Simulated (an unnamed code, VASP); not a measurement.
## One calculation of Si3N4, two programs

```
Si N
1.0
     7.60200    0.00000    0.00000
    -3.80100    6.58353    0.00000
     0.00000    0.00000    2.90600
Si N
6 8
Direct
  0.76754 0.17371 0.24830
  0.59383 0.76754 0.74830
  0.82629 0.59383 0.24830
  0.23246 0.82629 0.74830
  0.40617 0.23246 0.24830
  0.17371 0.40617 0.74830
  0.02958 0.32970 0.24829
  0.69989 0.02958 0.74829
  0.67030 0.69989 0.24829
  0.97042 0.67030 0.74829
  0.30011 0.97042 0.24829
  0.32970 0.30011 0.74829
  0.66667 0.33333 0.24814
  0.33333 0.66667 0.74814
```

Alike in both runs: functional PBE; k mesh 4 × 4 × 10; occupations fermi-dirac, width 0.02 eV; no spin polarisation.

The unnamed code relaxed the structure, and its values are those at the end. VASP's run is a single point on that final structure, the one shown.

|  | VASP | unnamed code |
| --- | --- | --- |
| version | VASP 6.6.1 | unnamed code |
| potentials or method | VASP PAW PBE potentials, release 64 (Si, N) | plane-wave PAW, scalar-relativistic |
| plane-wave cutoff (eV) | 520 | 420 |
| valence electrons in the cell | 64 | 64 |

```tsv
	VASP	unnamed code	unnamed code less VASP
gap on the k mesh at the Fermi level (eV)	4.33	4.34	+0.012
pressure (GPa)	5.4	5.7	+0.29
```

The functional is the same, so the differences come from potentials, cutoffs and numerics. The unnamed code's warnings: stress scf threshold loose.

How long it took:

|  | unnamed code | VASP |
| --- | --- | --- |
| wall time | 39 s | not given |
| run on | 1 thread | 1 core |
| processor | Intel Xeon Platinum 8259CL (Skylake/Cascade Lake) | Intel Xeon Platinum 8259CL (Skylake/Cascade Lake) |
| launch command | `dft run input.yaml --threads 1 --pin off --max-ram 3072MiB --backend cpu --events-out ev --progress --plain --runs-dir out` | `mpirun -np 1 vasp_std > vasp.out` |

Each run was timed once on a shared host, so it is rough. The unnamed code's time covers its whole relaxation, of 4 steps. The unnamed code was a development build.
